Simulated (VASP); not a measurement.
Wanted: the native input for a VASP 6.6.1 run.

```
Task                   : single point
Functional             : PBE
Potentials or basis    : VASP PAW PBE potentials, release 64 (Si)
Cutoff                 : 500 eV
k mesh                 : 9 × 9 × 4
Occupations            : gaussian, width 0.02 eV
Spin                   : no spin polarisation
Dipole correction      : no
Further INCAR settings : ALGO = Normal; EDIFF = 1e-06; NBANDS = 21
```

The structure of Si lies in POSCAR:

```
Si
1.0
    3.8676348855     -0.0000000290      0.0000000000
   -1.9338174176      3.3494700780      0.0000000000
    0.0000000000      0.0000000000      9.4737319042
Si
6
Direct
    0.0000000000      0.0000000000     -0.0000001833
    0.6666666667      0.3333333333      0.0833335167
    0.6666666667      0.3333333333      0.3333331500
    0.3333333333      0.6666666667      0.4166668500
    0.3333333333      0.6666666667      0.6666664833
    0.0000000000      0.0000000000      0.7500001833
```

One way to write it, as run:

INCAR

```
PREC     = Accurate       # precision mode
ENCUT    = 500            # plane-wave cutoff, eV
EDIFF    = 1E-6           # SCF threshold, eV
ISMEAR   = 0              # smearing method
SIGMA    = 0.02           # smearing width, eV
LREAL    = False          # projectors in reciprocal space
LASPH    = True           # aspherical terms in the spheres
NELM     = 120            # most SCF steps
ALGO     = Normal         # electronic algorithm
ISIF     = 2              # what is computed and relaxed
LWAVE    = False          # write WAVECAR
LCHARG   = True           # write CHGCAR
GGA      = PE             # functional
LELF     = True           # ELF
LVHAR    = True         
NBANDS   = 21             # bands
GGA_COMPAT= False
```

KPOINTS

```
regular mesh
0
Gamma
  9 9 4
```

Potentials or basis: VASP PAW PBE potentials, release 64 (Si).

The run is started by

```sh
$ cat potpaw_PBE.64/Si/POTCAR > POTCAR
$ mpirun -np 1 vasp_std > vasp.out
```

Results of the run:

| Property | Result |
| --- | --- |
| Pressure | -0.1 GPa |
| Band gap on the k mesh | 0.71 eV |

Wall time 72 s on 1 thread of Intel Xeon 8481C, with other jobs on the host, peak memory 0.25 GiB.
